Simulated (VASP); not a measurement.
Pt: single point with BLYP

Crystal: Pt.

```xyz
1
Lattice="0.0000 2.0522 2.0522 2.0522 0.0000 2.0522 2.0522 2.0522 0.0000" Properties=species:S:1:pos:R:3 pbc="T T T"
Pt    0.0000    0.0000    0.0000
```

```yaml
Program: VASP 6.6.1
Task: single point
Functional: BLYP
Potentials_or_basis: VASP PAW PBE potentials, release 64 (Pt)
Cutoff: 520 eV
k_mesh: 22 × 22 × 22
Occupations: fermi-dirac, width 0.05 eV
Spin: collinear spin
Starting_moments: "[1.0] μB"
Dipole_correction: no
Further_INCAR_settings: ALGO = Normal; EDIFF = 1e-06; NBANDS = 15
```

* Pressure: -6.2 GPa
* Band gap on the k mesh: zero (filled and empty bands overlap)
* Net moment: 0.00 μB per cell
* Valence electrons inside the program's atomic spheres: Pt 9.04

Levels at points of the mesh, in eV from the Fermi level:
Spin up:
| k point | band 1 | band 2 | band 3 | band 4 | band 5 | band 6 | band 7 | band 8 | band 9 | band 10 |
| --- | --- | --- | --- | --- | --- | --- | --- | --- | --- | --- |
| (0.00, 0.00, 0.00) | -8.62 | -3.03 | -3.03 | -3.03 | -1.32 | -1.32 | 15.23 | 19.27 | 19.27 | 19.27 |
| (0.50, 0.00, 0.00) | -5.96 | -3.07 | -3.07 | 0.02 | 0.02 | 0.34 | 4.90 | 14.79 | 18.04 | 18.04 |
| (0.50, 0.50, 0.00) | -5.64 | -5.29 | -0.01 | 0.38 | 0.38 | 2.27 | 7.50 | 11.07 | 11.07 | 18.96 |
Spin down:
```csv
k point,band 2,band 3,band 4,band 5,band 6,band 7,band 8,band 9
"(0.00, 0.00, 0.00)",-3.03,-3.03,-3.03,-1.32,-1.32,15.23,19.27,19.27
"(0.50, 0.00, 0.00)",-3.07,-3.07,0.02,0.02,0.34,4.90,14.79,18.04
"(0.50, 0.50, 0.00)",-5.29,-0.01,0.38,0.38,2.27,7.50,11.07,11.07
```

Wall time 2.7 min on 1 thread of Intel(R) Xeon(R) Platinum 8275CL CPU @ 3.00GHz (Skylake/Cascade Lake) (shared host), peak memory 0.25 GiB.

Caveat: the cell stands under tension; the PAW data sets were made with another functional, which shifts forces and pressure a little; spin-orbit coupling is left out, which moves the levels of the heavy elements.
